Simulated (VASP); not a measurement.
Input of a VASP 6.6.1 run:

File INCAR:

```
SYSTEM = Co
PREC = Accurate
ENCUT = 520
EDIFF = 1E-6
ISMEAR = -1
SIGMA = 0.05
LREAL = .False.
LASPH = .True.
NELM = 150
ALGO = Normal
ISIF = 2
LWAVE = .False.
LCHARG = .False.
ISPIN = 2
MAGMOM = 1.714 1.714
LORBIT = 11
LMAXMIX = 4
GGA = RE
NBANDS = 20
```

File KPOINTS:

```
regular mesh
0
Gamma
  23 23 13
  0 0 0
```

The input POSCAR:

```
Co
1.0
    2.4783050492      0.0000000000      0.0000000000
   -1.2391525246      2.1462751310      0.0000000000
    0.0000000000      0.0000000000      4.0013809684
Co
2
Direct
    0.3333333333      0.6666666667      0.2500000000
    0.6666666667      0.3333333333      0.7500000000
```

Potentials or basis: VASP PAW PBE potentials, release 64 (Co).

Launch:

```bash
$ cat potpaw_PBE.64/Co/POTCAR > POTCAR
$ mpirun -np 1 vasp_std > vasp.out
```

Q: Estimate the site moments.

A: Co +1.60 μB.

Q: Estimate the pressure.

A: 7.9 GPa.

Q: Estimate the net moment.

A: 3.17 μB per cell.

Stress tensor (GPa, compression positive):
```
7.68 0.00 0.00
0.00 7.68 0.00
0.00 0.00 8.22
```

Caveat: the cell stands under pressure; the PAW data sets were made with another functional, which shifts forces and pressure a little.

Run time: the revPBE single point behind this (2 atoms in its input) took 4.2 min (wall time) on one MPI rank of Intel Xeon 6975P-C (Granite Rapids). The host was shared, so the time is rough.
